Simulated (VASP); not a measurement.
# Nb (Im-3m) in VASP: notebook

The runs below take Nb through single point, relaxation of cell and atoms, with LDA.

Program: VASP 6.6.1. These are calculated values, not measurements. Logs are shortened: lines on timing, memory, paths and dates and some standing lists are left out, and cuts for length are marked.

## 1. The cell of the first run

Symmetry: Im-3m, No. 229, cubic system. Conventional cell: a = 3.247 Å, b = 3.247 Å, c = 3.247 Å, α = 90.00°, β = 90.00°, γ = 90.00°. Within 3.7 Å of Nb (site symmetry m-3m) lie 14 Nb at 2.81 to 3.25 Å.

## 2. Single point, LDA

Input file INCAR:

```
ALGO     = Normal         # electronic algorithm
EDIFF    = 1E-6           # SCF threshold, eV
ENCUT    = 500            # plane-wave cutoff, eV
GGA_COMPAT= F            
ISIF     = 2              # what is computed and relaxed
ISMEAR   = 0              # smearing method
LASPH    = T              # aspherical terms in the spheres
LCHARG   = F              # write CHGCAR
LREAL    = F              # projectors in reciprocal space
LWAVE    = F              # write WAVECAR
NBANDS   = 12             # bands
NELM     = 120            # most SCF steps
PREC     = Accurate       # precision mode
SIGMA    = 0.1            # smearing width, eV
```

Input file KPOINTS:

```
k-points
0
Gamma
  16 16 16
```

Input file POSCAR:

```
Nb
1.0
   -1.6234688160      1.6234688160      1.6234688160
    1.6234688160     -1.6234688160      1.6234688160
    1.6234688160      1.6234688160     -1.6234688160
Nb
1
Direct
    0.0000000000      0.0000000000      0.0000000000
```

Potentials or basis: VASP PAW LDA potentials, release 64 (Nb_sv).

Run with:

```bash
> cat potpaw_LDA.64/Nb_sv/POTCAR > POTCAR
> mpirun -np 1 vasp_std > vasp.out
```

OUTCAR:

```text
EDIFF = 1E-6
   ENCUT = 500
   ISIF = 2
   ISMEAR = 0
   LASPH = T
   LREAL = F
   NELM = 120
   PREC = Accurate

 ion  position               nearest neighbor table
   1  0.000  0.000  0.000-

  LATTYP: Found a body centered cubic cell.
 ALAT       =     3.2469376320

  Lattice vectors:

 A1 = (  -1.6234688160,   1.6234688160,   1.6234688160)
 A2 = (   1.6234688160,  -1.6234688160,   1.6234688160)
 A3 = (   1.6234688160,   1.6234688160,  -1.6234688160)

Analysis of symmetry for initial positions (statically):
=====================================================================
 Subroutine PRICEL returns:
 Original cell was already a primitive cell.

 Routine SETGRP: Setting up the symmetry group for a
 body centered cubic supercell.

 Subroutine GETGRP returns: Found 48 space group operations
 (whereof 48 operations were pure point group operations)
 out of a pool of 48 trial point group operations.

The static configuration has the point symmetry O_h .

Analysis of symmetry for dynamics (positions and initial velocities):
=====================================================================
 Subroutine PRICEL returns:
 Original cell was already a primitive cell.

 Routine SETGRP: Setting up the symmetry group for a
 body centered cubic supercell.

 Subroutine GETGRP returns: Found 48 space group operations
 (whereof 48 operations were pure point group operations)
 out of a pool of 48 trial point group operations.

The dynamic configuration has the point symmetry O_h .

 Subroutine INISYM returns: Found 48 space group operations
 (whereof 48 operations are pure point group operations),
 and found     1 'primitive' translations

----------------------------------------------------------------------------------------

                                     Primitive cell

  volume of cell :      17.1156

  direct lattice vectors                    reciprocal lattice vectors
    -1.623468816  1.623468816  1.623468816     0.000000000  0.307982509  0.307982509
     1.623468816 -1.623468816  1.623468816     0.307982509  0.000000000  0.307982509
     1.623468816  1.623468816 -1.623468816     0.307982509  0.307982509  0.000000000

  length of vectors
     2.811930474  2.811930474  2.811930474     0.435553042  0.435553042  0.435553042

  position of ions in fractional coordinates (direct lattice)
     0.000000000  0.000000000  0.000000000

  ion indices of the primitive-cell ions
   primitive index   ion index
                 1           1

----------------------------------------------------------------------------------------

 KPOINTS: k-points

Automatic generation of k-mesh.
 Grid dimensions read from file:
 generate k-points for:   16   16   16

 Generating k-lattice:

  Cartesian coordinates                     Fractional coordinates (reciprocal lattice)
     0.000000000  0.019248907  0.019248907     0.062500000  0.000000000  0.000000000
     0.019248907  0.000000000  0.019248907     0.000000000  0.062500000  0.000000000
     0.019248907  0.019248907  0.000000000     0.000000000  0.000000000  0.062500000

  Length of vectors
     0.027222065  0.027222065  0.027222065

  Shift w.r.t. Gamma in fractional coordinates (k-lattice)
     0.000000000  0.000000000  0.000000000

 Subroutine IBZKPT returns following result:
 ===========================================

 Found    145 irreducible k-points:

 Following reciprocal coordinates:
            Coordinates               Weight
  0.000000  0.000000  0.000000      1.000000
  0.062500  0.000000  0.000000     12.000000
  0.125000  0.000000  0.000000     12.000000
  0.187500  0.000000  0.000000     12.000000
  0.250000  0.000000  0.000000     12.000000
  0.312500  0.000000  0.000000     12.000000
[... 16 lines left out ...]
  0.187500  0.187500  0.000000     24.000000
  0.250000  0.187500  0.000000     48.000000
 [... further k-points ...]
   k-points           NKPTS =    145   k-points in BZ     NKDIM =    145   number of bands    NBANDS=     12
   number of dos      NEDOS =    301   number of ions     NIONS =      1
   total plane-waves  NPLWV =  13824
   dimension x,y,z NGX =    24 NGY =   24 NGZ =   24
   dimension x,y,z NGXF=    48 NGYF=   48 NGZF=   48
   ions per type =               1
   NGX,Y,Z   is equivalent  to a cutoff of  14.19, 14.19, 14.19 a.u.
   NGXF,Y,Z  is equivalent  to a cutoff of  28.38, 28.38, 28.38 a.u.
 SYSTEM =  unknown system
   PREC   = accura    normal or accurate (medium, high low for compatibility)
   ISTART =      0    job   : 0-new  1-cont  2-samecut
   ICHARG =      2    charge: 1-file 2-atom 10-const
   ISPIN  =      1    spin polarized calculation?
   LNONCOLLINEAR =      F non collinear calculations
   LSORBIT =      F    spin-orbit coupling
   LASPH  =      T    aspherical Exc in radial PAW
   ENCUT  =  500.0 eV  36.75 Ry    6.06 a.u.   5.13  5.13  5.13*2*pi/ulx,y,z
   NELM   =    120;   NELMIN=  2; NELMDL= -5     # of ELM steps
   EDIFF  = 0.1E-05   stopping-criterion for ELM
   LREAL  =      F    real-space projection
   EDIFFG = 0.1E-04   stopping-criterion for IOM
   NSW    =      0    number of steps for IOM
   IBRION =     -1    ionic relax: 0-MD 1-quasi-New 2-CG
   NFREE  =      0    steps in history (QN), initial steepest desc. (CG)
   ISIF   =      2    stress and relaxation
   ISYM   =      2    0-nonsym 1-usesym 2-fastsym
   POTIM  = 0.5000    time-step for ionic-motion
   TEBEG  =    0.0;   TEEND  =   0.0 temperature during run
   PSTRESS=    0.0 pullay stress
   NELECT =      13.0000    total number of electrons
   NUPDOWN=      -1.0000    fix difference up-down
   EMIN   =  10.00;   EMAX   =-10.00  energy-range for DOS
   EFERMI =   0.00;   METHOD = LEGACY
   ISMEAR =     0;   SIGMA  =   0.10  broadening in eV -4-tet -1-fermi 0-gaus
   EFERMI_NEDOS =   21; number of points for ismear=-14 and -15
   IALGO  =     38    algorithm
   IMIX   =      4    mixing-type and parameters
     AMIX     =   0.40;   BMIX     =  1.00
     AMIX_MAG =   1.60;   BMIX_MAG =  1.00
  volume/ion in A,a.u.               =      17.12       115.50
  Fermi-wavevector in a.u.,A,eV,Ry     =   1.493684  2.822653 30.355839  2.231091
  Thomas-Fermi vector in A             =   2.606053
   LORBIT       =      0    0 simple, 1 ext, 2 COOP (PROOUT), +10 PAW based schemes
   GGA     = CA    functional components
   LHFCALC =     F    Hartree Fock is set to
   AEXX    =    0.0000 exact exchange contribution
   IVDW    =     0    specifies the selected vdW correction
   LEPSILON=     F    determine dielectric tensor
   LRPA    =     F    only Hartree local field effects (RPA)
 non-spin polarized calculation
 Gauss-broadening in eV      SIGMA  =   0.10
  energy-cutoff  :      500.00
  volume of cell :       17.12
 maximum number of plane-waves:       466
 NGX is ok and might be reduce to    24

 number of electron      13.0000001 magnetization

 Free energy of the ion-electron system (eV)
  ---------------------------------------------------
  ext. energy  EPLUGINS =         0.00000000
  ---------------------------------------------------
  free energy    TOTEN  =       -11.26210752 eV

  energy without entropy =      -11.25581202  energy(sigma->0) =      -11.25895977

 E-fermi :  11.7107     XC(G=0): -12.9794

 val. band max:       11.6982800671   @ k =  -0.3125   0.3750   0.0625
 cond. band min:      11.7258906411   @ k =  -0.1875   0.1875   0.0625
 fundamental gap:      0.0276105741
 Fermi energy:        11.7107232889

 k-point     1 :       0.0000    0.0000    0.0000
  band No.  band energies     occupation
      1     -42.2900      2.00000
      2     -17.6178      2.00000
      3     -17.6178      2.00000
      4     -17.6178      2.00000
      5       5.7130      2.00000
      6      12.0427      0.00000
      7      12.0427      0.00000
      8      12.0427      0.00000
      9      15.1185      0.00000
     10      15.1185      0.00000
     11      26.0968      0.00000
     12      26.0968      0.00000

 k-point     2 :       0.0625    0.0000    0.0000
  band No.  band energies     occupation
      1     -42.2786      2.00000
      2     -17.6847      2.00000
      3     -17.6379      2.00000
      4     -17.6185      2.00000
      5       5.8853      2.00000
      6      11.9351      0.00151
      7      12.0178      0.00001
      8      12.2086      0.00000
      9      14.9492      0.00000
     10      15.1180      0.00000
     11      26.2433      0.00000
     12      26.3940      0.00000

 k-point     3 :       0.1250    0.0000    0.0000
  band No.  band energies     occupation
      1     -42.2459      2.00000
      2     -17.8723      2.00000
      3     -17.6945      2.00000
      4     -17.6203      2.00000
      5       6.3695      2.00000
      6      11.6446      1.65029
      7      11.9080      0.00528
      8      12.6985      0.00000
      9      14.6252      0.00000
     10      15.1277      0.00000
     11      26.5882      0.00000
     12      27.2498      0.00000
[... 286 lines left out ...]
 k-point    23 :       0.1875    0.1875    0.0000
  band No.  band energies     occupation
      1     -42.0651      2.00000
      2     -18.7239      2.00000
      3     -18.0064      2.00000
      4     -17.7373      2.00000
      5       8.6817      2.00000
      6      10.5392      2.00000
      7      11.0186      2.00000
      8      14.2711      0.00000
      9      15.8459      0.00000
     10      16.5986      0.00000
     11      26.2561      0.00000
     12      27.7198      0.00000

 k-point    24 :       0.2500    0.1875    0.0000
  band No.  band energies     occupation
      1     -42.0181      2.00000
      2     -18.8842      2.00000
      3     -18.1409      2.00000
      4     -17.7590      2.00000
      5       8.9050      2.00000
      6      10.3102      2.00000
      7      11.3273      2.00000
      8      14.5204      0.00000
      9      15.9768      0.00000
     10      18.0356      0.00000
     11      25.2781      0.00000
     12      27.0085      0.00000

 [... further k-points ...]
[... 5 lines left out ...]
  --------------------------------------------------------------------------------------
  -------------------------------------------------------------------------------------
  Total       -0.0229179     -0.0229179     -0.0229179      0.0000000     -0.0000000      0.0000000
  in kB       -2.1453271     -2.1453271     -2.1453271      0.0000000     -0.0000000      0.0000000
  external PRESSURE =      -2.1453271 kB  Pullay stress =       0.0000000 kB

 VOLUME and BASIS-vectors are now :
 -----------------------------------------------------------------------------
  energy-cutoff  :      500.00
  volume of cell :       17.12
      direct lattice vectors                 reciprocal lattice vectors
    -1.623468816  1.623468816  1.623468816     0.000000000  0.307982509  0.307982509
     1.623468816 -1.623468816  1.623468816     0.307982509  0.000000000  0.307982509
     1.623468816  1.623468816 -1.623468816     0.307982509  0.307982509  0.000000000

 POSITION                                       TOTAL-FORCE (eV/Angst)
 -----------------------------------------------------------------------------------
      0.00000      0.00000      0.00000         0.000000     -0.000000      0.000000
 -----------------------------------------------------------------------------------
    total drift:                                0.000000      0.000000      0.000000

  FREE ENERGIE OF THE ION-ELECTRON SYSTEM (eV)
  ---------------------------------------------------
  free  energy   TOTEN  =       -11.2621075156 eV

  energy  without entropy=      -11.2558120189  energy(sigma->0) =      -11.25895977
```

It took 46 s on 1 thread of Intel Xeon 8481C, shared host; peak memory 0.15 GiB.

What came out:

```
Free energy            : -11.2621 eV
Pressure               : -0.2 GPa
Band gap on the k mesh : zero (an odd number of electrons rules out a gap without spin polarisation)
```

Levels at points of the mesh, in eV from the Fermi level:
```
           k point  band 3  band 4  band 5  band 6  band 7  band 8  band 9  band 10
(0.00, 0.00, 0.00)  -29.33  -29.33   -6.00    0.33    0.33    0.33    3.41     3.41
(0.50, 0.00, 0.00)  -29.83  -29.35   -3.94   -1.83    2.62    3.47    4.20     6.83
(0.50, 0.50, 0.50)  -30.42  -30.42   -4.03   -4.03    5.99    5.99    5.99     9.53
```

## 3. Relaxation of cell and atoms, LDA

Input file INCAR:

```
PREC     = Accurate       # precision mode
ENCUT    = 500            # plane-wave cutoff, eV
EDIFF    = 1E-7           # SCF threshold, eV
ISMEAR   = -1             # smearing method
SIGMA    = 0.15           # smearing width, eV
LREAL    = F              # projectors in reciprocal space
LASPH    = T              # aspherical terms in the spheres
NELM     = 120            # most SCF steps
ALGO     = Normal         # electronic algorithm
ISIF     = 3              # what is computed and relaxed
LWAVE    = F              # write WAVECAR
LCHARG   = F              # write CHGCAR
IBRION   = 2              # ionic algorithm
NSW      = 80             # ionic steps
EDIFFG   = -0.001         # ionic threshold
GGA_COMPAT= F            
NELMIN   = 4
```

Input file KPOINTS:

```
regular mesh
0
Gamma
  16 16 16
```

POSCAR is that of step 2.

Potentials or basis: VASP PAW LDA potentials, release 64 (Nb_sv).

Run with:

```bash
> cat potpaw_LDA.64/Nb_sv/POTCAR > POTCAR
> mpirun -np 1 vasp_std > vasp.out
```

Run time: 75 s. Hardware: 1 thread of Intel Xeon (Emerald Rapids), shared host; peak memory 0.15 GiB.

It converged, with:

```
Free energy                           : -11.3079 eV
Relaxed volume                        : 17.14 Å³/atom
Relaxed cell                          : a = 2.813 Å, b = 2.813 Å, c = 2.813 Å, α = 109.47°, β = 109.47°, γ = 109.47°
Space group after relaxing (to 0.1 Å) : Im-3m (No. 229)
Energy gained by relaxing             : 0.0 meV/atom
Ionic steps                           : 3
Pressure after relaxing               : 0.0 GPa
Band gap on the k mesh                : zero (an odd number of electrons rules out a gap without spin polarisation)
```

Final structure:
```cif
data_structure
_symmetry_space_group_name_H-M 'P 1'
_symmetry_Int_Tables_number 1
_cell_length_a 2.8134
_cell_length_b 2.8134
_cell_length_c 2.8134
_cell_angle_alpha 109.471
_cell_angle_beta 109.471
_cell_angle_gamma 109.471
_cell_volume 17.14
loop_
_atom_site_label
_atom_site_type_symbol
_atom_site_fract_x
_atom_site_fract_y
_atom_site_fract_z
_atom_site_occupancy
Nb1 Nb 0.00000 0.00000 0.00000 1
```

Levels at points of the mesh, in eV from the Fermi level:
```
           k point  band 4  band 5  band 6  band 7  band 8  band 9
(0.00, 0.00, 0.00)  -29.38   -6.04    0.29    0.29    0.29    3.36
(0.50, 0.00, 0.00)  -29.39   -3.98   -1.87    2.56    3.42    4.14
(0.50, 0.50, 0.50)  -30.47   -4.07   -4.07    5.93    5.93    5.93
```

The gap in the log of VASP goes by the Fermi energy; the results here count the filled bands.